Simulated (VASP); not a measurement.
Set up this calculation in VASP 6.6.1, as the native input.

| Property | Result |
| --- | --- |
| Task | single point |
| Functional | PBEsol |
| Potentials or basis | VASP PAW PBE potentials, release 64 (Ca_sv, F) |
| Cutoff | 520 eV |
| k mesh | 7 × 3 × 1 |
| Occupations | gaussian, width 0.05 eV |
| Spin | no spin polarisation |
| Dipole correction | yes |
| Further INCAR settings | LREAL = Auto; ALGO = Normal; EDIFF = 1e-06; NBANDS = 173; NELMDL = -8 |

The structure of Ca13F24 lies in POSCAR:

```
Ca13F24
1.0
    3.8330589181      0.0000000000      0.0000000000
    0.0000000000     11.4991767543      0.0000000000
    0.0000000000      0.0000000000     25.8415278147
Ca F
13 24
Direct
    0.5000000000      0.2793928020      0.2936808568
    0.0000000000      0.5685303807      0.3269420304
    0.5000000000      0.8342605604      0.3623745772
    0.0000000000      0.1060492540      0.3915365708
    0.5000000000      0.3884127902      0.4297297405
    0.0000000000      0.6674027792      0.4672588411
    0.5000000000      0.9444443979      0.4999995012
    0.0000000000      0.2214859862      0.5327413634
    0.5000000000      0.5004761834      0.5702699780
    0.0000000000      0.7828397759      0.6084631062
    0.5000000000      0.0546281734      0.6376250134
    0.0000000000      0.3203584099      0.6730577835
    0.5000000000      0.6094961785      0.7063192866
    0.5000000000      0.6717886637      0.3108156143
    0.0000000000      0.1858287102      0.3049778792
    0.0000000000      0.9373479516      0.3432530303
    0.5000000000      0.4427710358      0.3405332461
    0.5000000000      0.2200274934      0.3772809698
    0.0000000000      0.7229840487      0.3811838233
    0.0000000000      0.5011935178      0.4115931101
    0.5000000000      0.0002458869      0.4124524477
    0.5000000000      0.7781281724      0.4489317282
    0.0000000000      0.2781036536      0.4461366436
    0.0000000000      0.0549953854      0.4811001491
    0.5000000000      0.5548711104      0.4828903924
    0.5000000000      0.3340178955      0.5171098932
    0.0000000000      0.8338926808      0.5188996701
    0.0000000000      0.6107856307      0.5538636452
    0.5000000000      0.1107601708      0.5510682141
    0.5000000000      0.8886423498      0.5875476155
    0.0000000000      0.3876957720      0.5884071497
    0.0000000000      0.1659053933      0.6188160253
    0.5000000000      0.6688605361      0.6227194131
    0.5000000000      0.4461190805      0.6594669330
    0.0000000000      0.9515416957      0.6567467281
    0.0000000000      0.7030586519      0.6950227833
    0.5000000000      0.2171012855      0.6891842465
```

One way to write it, as run:

INCAR

```
  ALGO = Normal
  DIPOL = 0.5 0.5 0.500
  EDIFF = 1E-6
  ENCUT = 520
  GGA = PS
  GGA_COMPAT = False
  IDIPOL = 3
  ISIF = 2
  ISMEAR = 0
  KPAR = 4
  LASPH = True
  LCHARG = True
  LDIPOL = True
  LREAL = Auto
  LVACPOTAV = True
  LVHAR = True
  LWAVE = False
  NBANDS = 173
  NELM = 120
  NELMDL = -8
  PREC = Accurate
  SIGMA = 0.05
```

KPOINTS

```
k-points
0
Gamma
  7 3 1
```

Potentials or basis: VASP PAW PBE potentials, release 64 (Ca_sv, F).

The run is started by

```sh
$ cat potpaw_PBE.64/Ca_sv/POTCAR potpaw_PBE.64/F/POTCAR > POTCAR
$ mpirun -np 4 vasp_std > vasp.out
```

It gave:

```yaml
Largest_force: 0.094 eV/Å
Band_gap_on_the_k_mesh: zero (bands 149 and 150 overlap by 1.12 eV)
```

Caveat: the PAW data sets were made with another functional, which shifts forces and pressure a little.

Run time: 13 min on 4 MPI ranks on Intel(R) Xeon(R) 6975P-C (Granite Rapids) (shared host), peak memory 1.6 GiB a rank.
